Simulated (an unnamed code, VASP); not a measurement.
## Si: VASP beside the unnamed code

```
Si
1.0
    -3.28369    3.28369   -3.28369
    -3.28369   -3.28369    3.28369
     0.00000   10.94587    2.18891
Si
16
Direct
  0.36364 0.43188 0.80114
  0.19699 0.59853 0.30114
  0.61737 0.58712 0.94890
  0.45072 0.75377 0.44890
  0.08329 0.71223 0.84666
  0.91664 0.87888 0.34666
  0.23853 0.96596 0.69890
  0.07188 0.13261 0.19890
  0.53780 0.66668 0.09666
  0.70445 0.50003 0.59666
  0.61737 0.17815 0.94890
  0.45072 0.34480 0.44890
  0.81815 0.38634 0.05114
  0.98480 0.21969 0.55114
  0.82956 0.96596 0.69890
  0.66291 0.13261 0.19890
```

Alike in both runs: task single point; functional LDA; k mesh 7 × 7 × 4; occupations gaussian, width 0.15 eV; no spin polarisation.

|  | VASP | unnamed code |
| --- | --- | --- |
| version | VASP 6.6.1 | unnamed code |
| potentials or method | VASP PAW LDA potentials, release 64 (Si) | scalar-relativistic, plane waves, PAW |
| plane-wave cutoff (eV) | 500 | 420 |
| valence electrons in the cell | 64 | 64 |

|  | VASP | unnamed code | unnamed code less VASP |
| --- | --- | --- | --- |
| gap on the k mesh at the Fermi level (eV) | none | none | - |
| pressure (GPa) | 22.8 | 22.4 | -0.47 |
| traceless stress, the component that is largest in VASP (GPa) | 26.38 | 25.70 | -0.680 |
| rms of the force components (eV/Å) | 13.825 | 13.506 | -0.3191 |

LDA's correlation is that of Perdew and Zunger in VASP and of Perdew and Wang (1992) in the unnamed code. Atom by atom the forces differ by 0.338 eV/Å (rms over components). A gap of «none» marks a metal or a gap that the smearing closes.

Time and hardware:

- unnamed code: 55 s of wall time on 2 threads of an Intel Xeon Platinum 8259CL (Skylake/Cascade Lake), started by `dft run input.yaml --threads 2 --pin off --max-ram 5120MiB --backend cpu --events-out ev --progress --plain --runs-dir out`.

Each time is that of a single run on a shared host, so it is rough. A time includes anything else that the run computed. The unnamed code was a development build.
